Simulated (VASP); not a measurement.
# SnO2 in VASP: single point with PBE

Aim: the single point of SnO2 with PBE.

Everything below comes from runs of VASP 6.6.1. Logs are shortened: lines on timing, memory, paths and dates and some standing lists are left out, and cuts for length are marked.

### 1 The cell of the first run

The cell holds a slab with vacuum, 3 atoms: a = 3.062 Å, b = 3.062 Å, c = 28.886 Å, α = 90.00°, β = 90.00°, γ = 120.00°.

### 2 Single point, PBE, non-collinear spin, zero start, spin-orbit coupling

Input file INCAR:

```
SYSTEM = SnO2
PREC     = Accurate       ! precision mode
ENCUT    = 520            ! plane-wave cutoff, eV
EDIFF    = 1E-6           ! SCF threshold, eV
ISMEAR   = 0              ! smearing method
SIGMA    = 0.01           ! smearing width, eV
LREAL    = .False.        ! projectors in reciprocal space
LASPH    = .True.         ! aspherical terms in the spheres
NELM     = 150            ! most SCF steps
ALGO     = Normal         ! electronic algorithm
ISIF     = 2              ! what is computed and relaxed
LWAVE    = .False.        ! write WAVECAR
LCHARG   = .True.         ! write CHGCAR
MAGMOM   = 0 0 0 0 0 0 0 0 0 ! initial moments
LORBIT   = 11             ! projections on sites
LSORBIT  = .True.         ! spin-orbit coupling
GGA_COMPAT= .False.      
LORBMOM  = .True.       
LDIPOL   = .True.       
IDIPOL   = 3            
DIPOL    = 0.5 0.5 0.312
GGA      = PE             ! functional
LVHAR    = .True.       
LVACPOTAV= .True.       
NBANDS   = 39             ! bands
```

Input file KPOINTS:

```
regular mesh
0
Gamma
  9 9 1
  0 0 0
```

Input file POSCAR:

```
SnO2
1.0
    3.0620983143      0.0000000000      0.0000000000
   -1.5310491572      2.6518549290      0.0000000000
    0.0000000000      0.0000000000     28.8864204808
Sn O
1 2
Direct
    0.3333333333      0.6666666667      0.3115650832
    0.6666666667      0.3333333333      0.3533667837
    0.6666666667      0.3333333333      0.2697633827
```

Potentials or basis: VASP PAW PBE potentials, release 64 (Sn_d, O).

The run is started by

```sh
cat potpaw_PBE.64/Sn_d/POTCAR potpaw_PBE.64/O/POTCAR > POTCAR
mpirun -np 1 vasp_ncl > vasp.out
```

OUTCAR:

```text
SYSTEM = SnO2
   PREC = Accurate
   ENCUT = 520
   EDIFF = 1E-6
   ISMEAR = 0
   LREAL = .False.
   LASPH = .True.
   NELM = 150
   ISIF = 2
   LORBIT = 11
   LSORBIT = .True.
   GGA = PE

 ion  position               nearest neighbor table
   1  0.333  0.667  0.312-   2 2.14   3 2.14   2 2.14   3 2.14   2 2.14   3 2.14
   2  0.667  0.333  0.353-   1 2.14   1 2.14   1 2.14
   3  0.667  0.333  0.270-   1 2.14   1 2.14   1 2.14

  LATTYP: Found a hexagonal cell.
 ALAT       =     3.0620983143
 C/A-ratio  =     9.4335378932

  Lattice vectors:

 A1 = (   3.0620983143,   0.0000000000,   0.0000000000)
 A2 = (  -1.5310491572,   2.6518549290,   0.0000000000)
 A3 = (   0.0000000000,   0.0000000000,  28.8864204808)

Analysis of symmetry for initial positions (statically):
=====================================================================
 Subroutine PRICEL returns:
 Original cell was already a primitive cell.

 Routine SETGRP: Setting up the symmetry group for a
 hexagonal supercell.

 Subroutine GETGRP returns: Found 12 space group operations
 (whereof  6 operations were pure point group operations)
 out of a pool of 24 trial point group operations.

The static configuration has the point symmetry C_3v.
 The point group associated with its full space group is D_3h.

Analysis of symmetry for dynamics (positions and initial velocities):
=====================================================================
 Subroutine PRICEL returns:
 Original cell was already a primitive cell.

 Routine SETGRP: Setting up the symmetry group for a
 hexagonal supercell.

 Subroutine GETGRP returns: Found 12 space group operations
 (whereof  6 operations were pure point group operations)
 out of a pool of 24 trial point group operations.

The dynamic configuration has the point symmetry C_3v.
 The point group associated with its full space group is D_3h.

Analysis of structural, dynamic, and magnetic symmetry:
=====================================================================
 Subroutine PRICEL returns:
 Original cell was already a primitive cell.

 Routine SETGRP: Setting up the symmetry group for a
 hexagonal supercell.

 Subroutine GETGRP returns: Found 12 space group operations
 (whereof  6 operations were pure point group operations)
 out of a pool of 24 trial point group operations.

The overall configuration has the point symmetry C_3v.
 The point group associated with its full space group is D_3h.

 Subroutine INISYM returns: Found 12 space group operations
 (whereof  6 operations are pure point group operations),
 and found     1 'primitive' translations

----------------------------------------------------------------------------------------

                                     Primitive cell

  volume of cell :     234.5647

  direct lattice vectors                    reciprocal lattice vectors
     3.062098314  0.000000000  0.000000000     0.326573446  0.188547267  0.000000000
    -1.531049157  2.651854929  0.000000000     0.000000000  0.377094534  0.000000000
     0.000000000  0.000000000 28.886420481     0.000000000  0.000000000  0.034618343

  length of vectors
     3.062098314  3.062098314 28.886420481     0.377094534  0.377094534  0.034618343

  position of ions in fractional coordinates (direct lattice)
     0.333333333  0.666666667  0.311565083
     0.666666667  0.333333333  0.353366784
     0.666666667  0.333333333  0.269763383

  ion indices of the primitive-cell ions
   primitive index   ion index
                 1           1
                 2           2
                 3           3

----------------------------------------------------------------------------------------

 KPOINTS: regular mesh

Automatic generation of k-mesh.
 Grid dimensions read from file:
 generate k-points for:    9    9    1

 Generating k-lattice:

[... 97 lines left out ...]

 dipolmoment           0.000000      0.000000     -0.000002 electrons x Angstroem

 Free energy of the ion-electron system (eV)
  ---------------------------------------------------
  ext. energy  EPLUGINS =         0.00000000
  ---------------------------------------------------
  free energy    TOTEN  =       -16.72351812 eV

  energy without entropy =      -16.72351812  energy(sigma->0) =      -16.72351812

 E-fermi :  -6.1267     XC(G=0):  -2.1351

 val. band max:       -6.1768602605   @ k =   0.3333   0.3333   0.0000
 cond. band min:      -5.5398289041   @ k =   0.0000   0.0000   0.0000
 fundamental gap:      0.6370313564
 Fermi energy:        -6.1267354954

 k-point     1 :       0.0000    0.0000    0.0000
  band No.  band energies     occupation
      1     -27.5267      1.00000
      2     -27.5267      1.00000
      3     -27.3699      1.00000
      4     -27.3699      1.00000
      5     -26.5682      1.00000
      6     -26.5682      1.00000
[... 768 lines left out ...]
     37       6.9511      0.00000
     38       6.9532      0.00000
 [bands above 38 left out]

------------------------ aborting loop because EDIFF is reached ----------------------------------------

  FORCE on cell =-STRESS in cart. coord.  units (eV):
  Direction    XX          YY          ZZ          XY          YZ          ZX
  --------------------------------------------------------------------------------------
  -------------------------------------------------------------------------------------
  Total        1.8118852      1.8118852      1.6816600     -0.0000000      0.0000000      0.0000000
  in kB       12.3759527     12.3759527     11.4864585     -0.0000000      0.0000000      0.0000000
  external PRESSURE =      12.0794546 kB  Pullay stress =       0.0000000 kB

 VOLUME and BASIS-vectors are now :
 -----------------------------------------------------------------------------
  energy-cutoff  :      520.00
  volume of cell :      234.56
      direct lattice vectors                 reciprocal lattice vectors
     3.062098314  0.000000000  0.000000000     0.326573446  0.188547267  0.000000000
    -1.531049157  2.651854929  0.000000000     0.000000000  0.377094534  0.000000000
     0.000000000  0.000000000 28.886420481     0.000000000  0.000000000  0.034618343

 POSITION                                       TOTAL-FORCE (eV/Angst)
 -----------------------------------------------------------------------------------
     -0.00000      1.76790      9.00000         0.000000      0.000000      0.000000
      1.53105      0.88395     10.20750        -0.000000      0.000000      0.719725
      1.53105      0.88395      7.79250         0.000000      0.000000     -0.719725
 -----------------------------------------------------------------------------------
    total drift:                               -0.000001      0.000000     -0.000046

  FREE ENERGIE OF THE ION-ELECTRON SYSTEM (eV)
  ---------------------------------------------------
  free  energy   TOTEN  =       -16.7235181162 eV

  energy  without entropy=      -16.7235181162  energy(sigma->0) =      -16.72351812

 vacuum level on the upper side and lower side of the slab         2.241         2.241

 orbital moment (x)

 # of ion     p       d       tot
 ----------------------------------------
  1        -0.000   0.000  -0.000
  2        -0.000   0.000  -0.000
  3         0.000   0.000   0.000
 ----------------------------------------
           -0.000   0.000  -0.000

 orbital moment (y)

 # of ion     p       d       tot
 ----------------------------------------
  1         0.000  -0.000  -0.000
  2        -0.000   0.000  -0.000
  3         0.000   0.000   0.000
 ----------------------------------------
           -0.000  -0.000  -0.000

 orbital moment (z)

 # of ion     p       d       tot
 ----------------------------------------
  1         0.000  -0.000  -0.000
  2         0.000   0.000   0.000
  3         0.000   0.000   0.000
 ----------------------------------------
            0.000  -0.000   0.000

 Spin-Orbit-Coupling matrix elements

 Ion:    1  E_soc:     -0.0786937
 l=   1
     0.0000000    -0.0071794    -0.0074275
    -0.0071794     0.0000000    -0.0071794
    -0.0074275    -0.0071794     0.0000000
 l=   2
     0.0000000    -0.0011546     0.0000000    -0.0011546    -0.0048776
    -0.0011546     0.0000000    -0.0034769    -0.0011108    -0.0011546
     0.0000000    -0.0034769     0.0000000    -0.0034769     0.0000000
    -0.0011546    -0.0011108    -0.0034769     0.0000000    -0.0011546
    -0.0048776    -0.0011546     0.0000000    -0.0011546     0.0000000
 l=   3
     0.0000000     0.0000000     0.0000000     0.0000000     0.0000000     0.0000000     0.0000000
     0.0000000     0.0000000     0.0000000     0.0000000     0.0000000     0.0000000     0.0000000
     0.0000000     0.0000000     0.0000000     0.0000000     0.0000000     0.0000000     0.0000000
     0.0000000     0.0000000     0.0000000     0.0000000     0.0000000     0.0000000     0.0000000
[... 29 lines left out ...]
 l=   2
     0.0000000     0.0000000     0.0000000     0.0000000     0.0000000
     0.0000000     0.0000000     0.0000000     0.0000000     0.0000000
     0.0000000     0.0000000     0.0000000     0.0000000     0.0000000
     0.0000000     0.0000000     0.0000000     0.0000000     0.0000000
     0.0000000     0.0000000     0.0000000     0.0000000     0.0000000
 l=   3
     0.0000000     0.0000000     0.0000000     0.0000000     0.0000000     0.0000000     0.0000000
     0.0000000     0.0000000     0.0000000     0.0000000     0.0000000     0.0000000     0.0000000
     0.0000000     0.0000000     0.0000000     0.0000000     0.0000000     0.0000000     0.0000000
     0.0000000     0.0000000     0.0000000     0.0000000     0.0000000     0.0000000     0.0000000
     0.0000000     0.0000000     0.0000000     0.0000000     0.0000000     0.0000000     0.0000000
     0.0000000     0.0000000     0.0000000     0.0000000     0.0000000     0.0000000     0.0000000
     0.0000000     0.0000000     0.0000000     0.0000000     0.0000000     0.0000000     0.0000000

 total charge

# of ion       s       p       d       tot
------------------------------------------
    1        0.953   1.078  10.283  12.314
    2        1.592   3.369   0.000   4.961
    3        1.592   3.369   0.000   4.961
--------------------------------------------------
tot          4.136   7.817  10.283  22.235

 magnetization (x)

# of ion       s       p       d       tot
------------------------------------------
    1        0.000   0.000  -0.000  -0.000
    2        0.000  -0.000   0.000  -0.000
    3       -0.000   0.000   0.000  -0.000
--------------------------------------------------
tot          0.000  -0.000  -0.000  -0.000

 magnetization (y)

# of ion       s       p       d       tot
------------------------------------------
    1        0.000  -0.000   0.000  -0.000
    2        0.000   0.000   0.000   0.000
    3        0.000   0.000   0.000   0.000
--------------------------------------------------
tot          0.000   0.000   0.000   0.000

 magnetization (z)

# of ion       s       p       d       tot
------------------------------------------
    1       -0.000  -0.000   0.000   0.000
    2        0.000   0.000   0.000   0.000
    3       -0.000   0.000   0.000  -0.000
--------------------------------------------------
tot         -0.000  -0.000   0.000   0.000
```

It took 13 min on 1 thread of Intel Xeon Platinum 8375C at 2.90GHz (Ice Lake), shared host; peak memory 1 GiB.

Results:

| Property | Result |
| --- | --- |
| Free energy | -16.7235 eV |
| Largest force | 0.720 eV/Å |
| Net moment | 0.00 μB per cell |
| Valence electrons inside the program's atomic spheres | Sn 12.31; O 4.96 |

Forces in eV/Å, atoms in the order of the input:
```
Sn   0.000  0.000  0.000
O    0.000  0.000  0.720
O    0.000  0.000 -0.720
```

Moments on the atoms (μB; x, y, z):
```
Sn  0.00 0.00 0.00
O   0.00 0.00 0.00
O   0.00 0.00 0.00
```
